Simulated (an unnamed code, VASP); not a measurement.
**One calculation of Ba, two programs**

```
Ba
1.0
     4.12244    0.00000    0.00000
    -2.06122    3.57014    0.00000
     0.00000    0.00000    3.75757
Ba
1
Direct
  0.00000 0.00000 0.50000
```

Alike in both runs: task relaxation of cell and atoms; functional PBE; k mesh 6 × 6 × 4; occupations gaussian, width 0.1 eV; no spin polarisation.

```csv
,VASP,unnamed code
version,VASP 6.6.1,unnamed code
potentials or method,"VASP PAW PBE potentials, release 64 (Ba_sv), cutoff 600 eV","scalar-relativistic, plane waves, PAW"
valence electrons in the cell,10,10
```

VASP gave:

* gap on the k mesh at the Fermi level, each at its own relaxed structure (eV): none
* relaxed volume (Å³/atom): 64.09
* relaxed cell length with the largest relative difference (Å): 4.006

Task: Which values does the unnamed code return?

Result: gap on the k mesh at the Fermi level, each at its own relaxed structure (eV): none; relaxed volume (Å³/atom): 63.15; relaxed cell length with the largest relative difference (Å): 3.982.

A gap of «none» marks a metal or a gap that the smearing closes.

The k mesh is coarse, so the values compare programs but aren't converged. Spin-orbit coupling is off throughout. Noted on VASP's run: the volume moved by over 15 %.

Cost of the runs:

- unnamed code: 2.7 s of wall time on 1 thread of an Intel Xeon 6975P-C (Granite Rapids), started by `dft run input.yaml --threads 1 --pin off --max-ram 2560MiB --backend cpu --events-out ev --progress --plain --runs-dir out`.

Each time is that of a single run on a shared host, so it is rough. The unnamed code's time covers its whole relaxation, of 4 steps. The unnamed code was a development build.
